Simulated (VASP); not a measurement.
# S (P1) in VASP: notebook

The runs below take S through single point, with PBE.

Program: VASP 6.6.1. These are calculated values, not measurements. Logs are shortened: lines on timing, memory, paths and dates and some standing lists are left out, and cuts for length are marked.

**1. The cell of the first run**

The typed cell holds 6 atoms: a = 6.346 Å, b = 6.346 Å, c = 6.346 Å, α = 115.31°, β = 115.31°, γ = 115.31°.

**2. Single point, PBE**

Input file INCAR:

```
  PREC = Accurate
  ENCUT = 520
  EDIFF = 1E-6
  ISMEAR = -1
  SIGMA = 0.026
  LREAL = False
  LASPH = True
  NELM = 60
  ALGO = Normal
  ISIF = 2
  LWAVE = False
  LCHARG = False
  GGA = PE
  NBANDS = 27
```

Input file KPOINTS:

```
regular mesh
0
Gamma
  4 4 4
```

Input file POSCAR:

```
S
1.0
    5.3612126934      3.0952975917      1.3949463270
   -5.3612126934      3.0952975917      1.3949463270
    0.0000000000     -6.1905951835      1.3949463269
S
6
Direct
    0.2533781409      0.1438738117      0.8957576530
    0.8948741203      0.2528703057      0.1508080451
    0.1811407446      0.9404109382      0.2746661948
    0.7550473807      0.8538213019      0.1001182181
    0.0718567258      0.7338209498      0.8376593874
    0.8437025692      0.0752025607      0.7409902763
```

Potentials or basis: VASP PAW PBE potentials, release 64 (S).

Command:

```bash
$ cat potpaw_PBE.64/S/POTCAR > POTCAR
$ mpirun -np 1 vasp_std > vasp.out
```

OUTCAR:

```text
PREC = Accurate
   ENCUT = 520
   EDIFF = 1E-6
   ISMEAR = -1
   LREAL = False
   LASPH = True
   NELM = 60
   ISIF = 2
   GGA = PE

 ion  position               nearest neighbor table
   1  0.253  0.144  0.896-   6 2.10   5 2.12
   2  0.895  0.253  0.151-   4 2.11   6 2.14
   3  0.181  0.940  0.275-   5 2.09   4 2.12
   4  0.755  0.854  0.100-   2 2.11   3 2.12
   5  0.072  0.734  0.838-   3 2.09   1 2.12
   6  0.844  0.075  0.741-   1 2.10   2 2.14

  LATTYP: Found a trigonal (rhomboedric) cell.
 ALAT       =     6.3458131063
 COS(alpha) =    -0.4275177444

  Lattice vectors:

 A1 = (   5.3612126934,   3.0952975917,   1.3949463270)
 A2 = (  -5.3612126934,   3.0952975917,   1.3949463270)
 A3 = (   0.0000000000,  -6.1905951835,   1.3949463269)

Analysis of symmetry for initial positions (statically):
=====================================================================
 Subroutine PRICEL returns:
 Original cell was already a primitive cell.

 Routine SETGRP: Setting up the symmetry group for a
 trigonal (rhombohedral) supercell.

 Subroutine GETGRP returns: Found  1 space group operations
 (whereof  1 operations were pure point group operations)
 out of a pool of 12 trial point group operations.

The static configuration has the point symmetry C_1 .

Analysis of symmetry for dynamics (positions and initial velocities):
=====================================================================
 Subroutine PRICEL returns:
 Original cell was already a primitive cell.

 Routine SETGRP: Setting up the symmetry group for a
 trigonal (rhombohedral) supercell.

 Subroutine GETGRP returns: Found  1 space group operations
 (whereof  1 operations were pure point group operations)
 out of a pool of 12 trial point group operations.

The dynamic configuration has the point symmetry C_1 .

 Subroutine INISYM returns: Found  1 space group operations
 (whereof  1 operations are pure point group operations),
 and found     1 'primitive' translations

----------------------------------------------------------------------------------------

                                     Primitive cell

  volume of cell :     138.8910

  direct lattice vectors                    reciprocal lattice vectors
     5.361212693  3.095297592  1.394946327     0.093262482  0.053845119  0.238957820
[... 89 lines left out ...]
   LNONCOLLINEAR =      F non collinear calculations
   LSORBIT =      F    spin-orbit coupling
   LASPH  =      T    aspherical Exc in radial PAW
   ENCUT  =  520.0 eV  38.22 Ry    6.18 a.u.  11.80 11.80 11.80*2*pi/ulx,y,z
   NELM   =     60;   NELMIN=  2; NELMDL= -5     # of ELM steps
   EDIFF  = 0.1E-05   stopping-criterion for ELM
   LREAL  =      F    real-space projection
   EDIFFG = 0.1E-04   stopping-criterion for IOM
   NSW    =      0    number of steps for IOM
   IBRION =     -1    ionic relax: 0-MD 1-quasi-New 2-CG
   NFREE  =      0    steps in history (QN), initial steepest desc. (CG)
   ISIF   =      2    stress and relaxation
   ISYM   =      2    0-nonsym 1-usesym 2-fastsym
   POTIM  = 0.5000    time-step for ionic-motion
   TEBEG  =    0.0;   TEEND  =   0.0 temperature during run
   PSTRESS=    0.0 pullay stress
   NELECT =      36.0000    total number of electrons
   NUPDOWN=      -1.0000    fix difference up-down
   EMIN   =  10.00;   EMAX   =-10.00  energy-range for DOS
   EFERMI =   0.00;   METHOD = LEGACY
   ISMEAR =    -1;   SIGMA  =   0.03  broadening in eV -4-tet -1-fermi 0-gaus
   EFERMI_NEDOS =   21; number of points for ismear=-14 and -15
   IALGO  =     38    algorithm
   IMIX   =      4    mixing-type and parameters
     AMIX     =   0.40;   BMIX     =  1.00
     AMIX_MAG =   1.60;   BMIX_MAG =  1.00
  volume/ion in A,a.u.               =      23.15       156.21
  Fermi-wavevector in a.u.,A,eV,Ry     =   1.043801  1.972497 14.823819  1.089520
  Thomas-Fermi vector in A             =   2.178526
   LORBIT       =      0    0 simple, 1 ext, 2 COOP (PROOUT), +10 PAW based schemes
   GGA     = PE    functional components
[... 5 lines left out ...]
 non-spin polarized calculation
  energy-cutoff  :      520.00
  volume of cell :      138.89
 maximum number of plane-waves:      3791
   NGX = 23   NGY = 23   NGZ = 23

 number of electron      36.0000000 magnetization

 Free energy of the ion-electron system (eV)
  ---------------------------------------------------
  ext. energy  EPLUGINS =         0.00000000
  ---------------------------------------------------
  free energy    TOTEN  =       -24.07591746 eV

  energy without entropy =      -24.07591746  energy(sigma->0) =      -24.07591746

 E-fermi :   3.5516     XC(G=0):  -8.8329

 val. band max:        3.0279274016   @ k =   0.5000   0.5000   0.5000
 cond. band min:       4.7080045091   @ k =   0.2500   0.2500  -0.2500
 fundamental gap:      1.6800771076
 Fermi energy:         3.5515976519

 k-point     1 :       0.0000    0.0000    0.0000
  band No.  band energies     occupation
      1     -13.4328      2.00000
      2     -11.4974      2.00000
      3     -11.4530      2.00000
      4      -8.6239      2.00000
      5      -8.5188      2.00000
      6      -5.9732      2.00000
[... 709 lines left out ...]
     26       9.6869      0.00000
     27      10.1266      0.00000

 [... further k-points ...]

------------------------ aborting loop because EDIFF is reached ----------------------------------------

  FORCE on cell =-STRESS in cart. coord.  units (eV):
  Direction    XX          YY          ZZ          XY          YZ          ZX
  --------------------------------------------------------------------------------------
  -------------------------------------------------------------------------------------
  Total       -1.4193698     -1.2175826      0.4365811     -0.6643380     -0.0756642      0.2391110
  in kB      -16.3731387    -14.0454229      5.0361811     -7.6634699     -0.8728241      2.7582651
  external PRESSURE =      -8.4607935 kB  Pullay stress =       0.0000000 kB

 VOLUME and BASIS-vectors are now :
 -----------------------------------------------------------------------------
  energy-cutoff  :      520.00
  volume of cell :      138.89
      direct lattice vectors                 reciprocal lattice vectors
     5.361212693  3.095297592  1.394946327     0.093262482  0.053845119  0.238957820
    -5.361212693  3.095297592  1.394946327    -0.093262482  0.053845119  0.238957820
     0.000000000 -6.190595184  1.394946327     0.000000000 -0.107690238  0.238957820

 POSITION                                       TOTAL-FORCE (eV/Angst)
 -----------------------------------------------------------------------------------
      0.58708     -4.31566      1.80368        -0.244422     -0.835009     -0.370185
      3.44192      2.61902      1.81141         0.985206      0.482321     -0.383073
     -4.07061      1.77119      1.94765        -0.478948      0.210964     -0.693172
     -0.52955      4.36014      2.38395        -0.081707      0.323862      0.435015
     -3.54893     -2.69180      2.29237        -0.067786     -0.020222      0.649107
      4.12009     -1.74289      2.31547        -0.112341     -0.161916      0.362307
 -----------------------------------------------------------------------------------
    total drift:                               -0.000047     -0.000011     -0.000060

  FREE ENERGIE OF THE ION-ELECTRON SYSTEM (eV)
  ---------------------------------------------------
  free  energy   TOTEN  =       -24.0759174582 eV

  energy  without entropy=      -24.0759174582  energy(sigma->0) =      -24.07591746
```

OSZICAR:

```text
N       E                     dE             d eps       ncg     rms          rms(c)
DAV:   1     0.195391946377E+03    0.19539E+03   -0.15622E+04  1944   0.115E+03
DAV:   2    -0.884231490891E+01   -0.20423E+03   -0.19736E+03  2566   0.204E+02
DAV:   3    -0.240599685621E+02   -0.15218E+02   -0.15080E+02  2586   0.605E+01
DAV:   4    -0.242914347089E+02   -0.23147E+00   -0.23111E+00  2352   0.895E+00
DAV:   5    -0.242970545744E+02   -0.56199E-02   -0.56186E-02  2427   0.137E+00    0.240E+01
DAV:   6    -0.241332584719E+02    0.16380E+00   -0.10359E-01  2200   0.158E+00    0.146E+01
DAV:   7    -0.240765679838E+02    0.56690E-01   -0.20899E-01  2142   0.216E+00    0.412E-01
DAV:   8    -0.240757986320E+02    0.76935E-03   -0.14628E-02  2151   0.680E-01    0.249E-01
DAV:   9    -0.240758065272E+02   -0.78952E-05   -0.98330E-04  2600   0.161E-01    0.897E-02
DAV:  10    -0.240758958445E+02   -0.89317E-04   -0.13300E-04  2154   0.617E-02    0.197E-02
DAV:  11    -0.240759117642E+02   -0.15920E-04   -0.12178E-05  2448   0.210E-02    0.107E-02
DAV:  12    -0.240759160919E+02   -0.43277E-05   -0.42820E-06  2154   0.113E-02    0.497E-03
DAV:  13    -0.240759173433E+02   -0.12514E-05   -0.11798E-06  1528   0.623E-03    0.147E-03
DAV:  14    -0.240759174582E+02   -0.11492E-06   -0.18968E-07  1287   0.248E-03
   1 F= -.24075917E+02 E0= -.24075917E+02  d E =-.557285E-10
```

Run time: 86 s. Hardware: 1 thread of Intel Xeon 6975P-C (Granite Rapids), shared host; peak memory 0.33 GiB.

Results:

- Free energy: -24.0759 eV
- Pressure: -0.8 GPa
- Largest force: 1.162 eV/Å
- Band gap on the k mesh: 1.68 eV (least direct gap 1.70 eV)

Forces in eV/Å, atoms in the order of the input:
```
S   -0.244 -0.835 -0.370
S    0.985  0.482 -0.383
S   -0.479  0.211 -0.693
S   -0.082  0.324  0.435
S   -0.068 -0.020  0.649
S   -0.112 -0.162  0.362
```

Caveat: the atoms stand as in a frame of molecular dynamics; this functional lacks dispersion, which holds the molecules together, so the pressure and a relaxed volume are unreliable; forces of over 1 eV/Å act on the atoms, so gaps and moduli don't describe the material at rest. A k mesh can miss the band edges.

**3. Single point, PBE**

Input file INCAR:

```
SYSTEM = S
PREC = Accurate
ENCUT = 520
EDIFF = 1E-6
ISMEAR = -1
SIGMA = 0.026
LREAL = .False.
LASPH = .True.
NELM = 80
ALGO = Normal
ISIF = 2
LWAVE = .False.
LCHARG = .True.
GGA = PE
LELF = .True.
LVHAR = .True.
NBANDS = 27
```

Input file KPOINTS:

```
Automatic mesh
0
Gamma
  4 4 4
  0 0 0
```

Input file POSCAR:

```
S
1.0
    5.3612126934      3.0952975917      1.3949463270
   -5.3612126934      3.0952975917      1.3949463270
    0.0000000000     -6.1905951835      1.3949463269
S
6
Direct
    0.2438396142      0.1355260603      0.8872493671
    0.8873288638      0.2425450812      0.1430087212
    0.1853718345      0.9468133653      0.2736538365
    0.7661276417      0.8623446787      0.1114068084
    0.0741117351      0.7371113591      0.8397450868
    0.8432200854      0.0756592302      0.7449359546
```

Potentials or basis: VASP PAW PBE potentials, release 64 (S).

Command:

```bash
$ cat potpaw_PBE.64/S/POTCAR > POTCAR
$ mpirun -np 1 vasp_std > vasp.out
```

Run time: 80 s. Hardware: 1 thread of Intel Xeon 6975P-C (Granite Rapids), shared host; peak memory 0.34 GiB.

Results (log left out):

| Item | Value |
| --- | --- |
| Free energy | -24.1165 eV |
| Pressure | 0.7 GPa |
| Largest force | 0.775 eV/Å |
| Band gap on the k mesh | 1.66 eV |

Forces in eV/Å, atoms in the order of the input:
```
S   -0.202 -0.590 -0.028
S    0.624  0.453  0.077
S   -0.285 -0.057 -0.336
S   -0.049  0.107  0.017
S    0.084  0.029  0.314
S   -0.172  0.057 -0.044
```

Stress tensor (GPa, compression positive):
```
-0.08 -0.96  0.20
-0.96  0.60 -0.18
 0.20 -0.18  1.70
```

Levels at points of the mesh, in eV from the valence-band top:
```
           k point  band 14  band 15  band 16  band 17  band 18  band 19  band 20  band 21  band 22  band 23
(0.00, 0.00, 0.00)    -1.47    -1.29    -1.03    -0.81    -0.71     2.07     2.25     3.15     3.19     3.58
(0.50, 0.00, 0.00)    -1.78    -1.34    -1.27    -0.63    -0.26     2.25     2.57     2.84     3.52     3.76
(0.00, 0.50, 0.00)    -1.54    -1.43    -1.29    -0.76    -0.28     2.13     2.53     2.88     3.65     3.69
(0.00, 0.00, 0.50)    -1.70    -1.49    -1.15    -0.71    -0.24     2.35     2.51     2.89     3.67     3.76
(0.50, 0.50, 0.00)    -1.72    -1.34    -1.20    -0.92    -0.75     2.05     2.37     3.01     3.23     3.91
(0.50, 0.00, 0.50)    -1.57    -1.35    -1.27    -1.08    -0.68     1.96     2.66     3.10     3.23     3.76
(0.00, 0.50, 0.50)    -1.64    -1.42    -1.27    -0.94    -0.71     1.88     2.60     3.00     3.13     3.75
(0.50, 0.50, 0.50)    -1.87    -1.73    -1.32    -1.20     0.00     1.66     2.02     2.72     3.99     4.34
```

Caveat: the atoms stand as in a frame of molecular dynamics; this functional lacks dispersion, which holds the molecules together, so the pressure and a relaxed volume are unreliable. A k mesh can miss the band edges.
